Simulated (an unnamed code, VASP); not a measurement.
**AgCl: VASP beside the unnamed code**

Contents of POSCAR:

```
AgCl
1.0
    0.0000000000      2.7731725676      2.7731725676
    2.7731725676      0.0000000000      2.7731725676
    2.7731725676      2.7731725676      0.0000000000
Ag Cl
1 1
Direct
    0.0000000000      0.0000000000      0.0000000000
    0.5000000000      0.5000000000      0.5000000000
```

The input INCAR.step1:

```
PREC     = Accurate       # precision mode
ENCUT    = 520            # plane-wave cutoff, eV
ISMEAR   = 0              # smearing method
SIGMA    = 0.01           # smearing width, eV
LREAL    = False          # projectors in reciprocal space
LASPH    = True           # aspherical terms in the spheres
NELM     = 100            # most SCF steps
NBANDS   = 16             # bands
GGA      = PE             # functional
ALGO     = Normal         # electronic algorithm
EDIFF    = 1E-4           # SCF threshold, eV
LWAVE    = True           # write WAVECAR
LCHARG   = False          # write CHGCAR
```

Contents of INCAR.step2:

```
PREC     = Accurate       # precision mode
ENCUT    = 520            # plane-wave cutoff, eV
EDIFF    = 1E-6           # SCF threshold, eV
ISMEAR   = 0              # smearing method
SIGMA    = 0.01           # smearing width, eV
LREAL    = False          # projectors in reciprocal space
LASPH    = True           # aspherical terms in the spheres
NELM     = 100            # most SCF steps
ALGO     = Normal         # electronic algorithm
ISIF     = 2              # what is computed and relaxed
LWAVE    = False          # write WAVECAR
LCHARG   = False          # write CHGCAR
METAGGA  = R2SCAN         # meta-GGA
LMIXTAU  = True         
NBANDS   = 16             # bands
ISTART   = 1
```

KPOINTS

```
Automatic mesh
0
Gamma
  8 8 8
```

Input for the unnamed code:

```yaml
crystal:
  lattice:
    - [0.0, 2.7731725676, 2.7731725676]
    - [2.7731725676, 0.0, 2.7731725676]
    - [2.7731725676, 2.7731725676, 0.0]
  atoms:
    - { symbol: Ag, position: [0.0, 0.0, 0.0] }
    - { symbol: Cl, position: [0.5, 0.5, 0.5] }
kpoints:
  mp_grid: { grid: [8, 8, 8] }
  band_path:
    path:
      - [0.0, 0.0, 0.0]
      - [0.5, 0.0, 0.5]
      - [0.625, 0.25, 0.625]
      - [0.375, 0.375, 0.75]
      - [0.5, 0.5, 0.5]
      - [0.5, 0.25, 0.75]
      - [0.0375, 0.0375, 0.075]
    npoints: 1
hamiltonian:
  xc: r2scan
scf:
  occupations: { method: fixed }
  n_extra_bands: 4
output:
  forces: true
  stress: true
  eigenvalues: true
```

Alike in both runs: task single point; functional r2SCAN; k mesh 8 × 8 × 8; no spin polarisation.

|  | VASP | unnamed code |
| --- | --- | --- |
| version | VASP 6.6.1 | unnamed code |
| potentials or method | VASP PAW PBE potentials, release 64 (Ag, Cl) | plane waves, PAW |
| plane-wave cutoff (eV) | 520 | 500 |
| occupations | gaussian, width 0.01 eV | fixed |
| valence electrons in the cell | 18 | 26 |

|  | VASP | unnamed code | unnamed code less VASP |
| --- | --- | --- | --- |
| gap on the k mesh at the Fermi level (eV) | 1.42 | 1.48 | +0.053 |
| pressure (GPa) | -0.1 | 0.0 | +0.08 |

VASP's potentials were made for PBE, not for r2SCAN. VASP's potentials hold 18 valence electrons a cell and the unnamed code's 26, so a difference there can come from the potentials and not from the codes.

Time and hardware:

|  | VASP | unnamed code |
| --- | --- | --- |
| wall time | not given | 1.3 s |
| run on | 1 core | 2 threads |
| processor | Intel Xeon Platinum 8559C (Emerald Rapids) | not recorded |
| launch command | `mpirun -np 1 vasp_std > vasp.out` | `dft run input.yaml --threads 2 --pin off --max-ram 2211MiB --backend cpu --events-out ev --progress --plain --runs-dir out` |

Each time is that of a single run on a host shared with other jobs, which can slow it. A run may also have computed things that aren't shown. The unnamed code was a development build.
